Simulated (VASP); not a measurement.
Input of a VASP 6.6.1 run:

Contents of POSCAR:

```
ZrS
1.0
    6.5744170000      0.0000000000      0.0000000000
    1.0829210000      3.5839090000      0.0000000000
    0.0000000000      0.0000000000     17.7807680400
Zr S
1 1
Direct
    0.3413900000      0.1855830000      0.5219554100
    0.6230980000      0.5629630000      0.4780445900
```

Contents of INCAR.step1:

```
PREC = Accurate ; ENCUT = 440
ISMEAR = -1 ; SIGMA = 0.1
LREAL = F ; LASPH = T
NELM = 120 ; LDIPOL = T
IDIPOL = 3 ; DIPOL = 0.5 0.5 0.500
NBANDS = 16 ; EFIELD = 0.087
GGA = PE ; ALGO = Normal
EDIFF = 1E-5 ; LWAVE = T
LCHARG = F ; GGA_COMPAT = F
NELMDL = -8
```

The input INCAR.step2:

```
PREC = Accurate ; ENCUT = 440
EDIFF = 1E-6 ; ISMEAR = -1
SIGMA = 0.1 ; LREAL = F
LASPH = T ; NELM = 120
ALGO = Normal ; ISIF = 2
LWAVE = F ; LCHARG = F
LDIPOL = T ; IDIPOL = 3
DIPOL = 0.5 0.5 0.500 ; METAGGA = R2SCAN
LMIXTAU = T ; NBANDS = 16
EFIELD = 0.087 ; ISTART = 1
GGA_COMPAT = F
```

File KPOINTS:

```
Automatic mesh
0
Gamma
  3 5 1
  0.5 0 0
```

Potentials or basis: VASP PAW PBE potentials, release 64 (Zr_sv, S).

The run is started by

```sh
$ cat potpaw_PBE.64/Zr_sv/POTCAR potpaw_PBE.64/S/POTCAR > POTCAR
$ cp INCAR.step1 INCAR
$ mpirun -np 1 vasp_std > vasp.out
$ cp INCAR.step2 INCAR
$ mpirun -np 1 vasp_std > vasp.out
```

Task: Estimate the largest force.

Result: 3.146 eV/Å.

Task: What does it give for the band gap on the k mesh?

Result: 0.14 eV (least direct gap 0.27 eV).

Forces in eV/Å, atoms in the order of the input:
```
Zr   2.667 -0.837 -1.443
S   -2.667  0.837  1.443
```

Caveat: the PAW data sets were made with another functional, which shifts forces and pressure a little.

The r2SCAN single point behind this (2 atoms in its input) took 10 min of wall time on one MPI rank of AMD EPYC (Zen 3). The host was shared, so the time is rough.
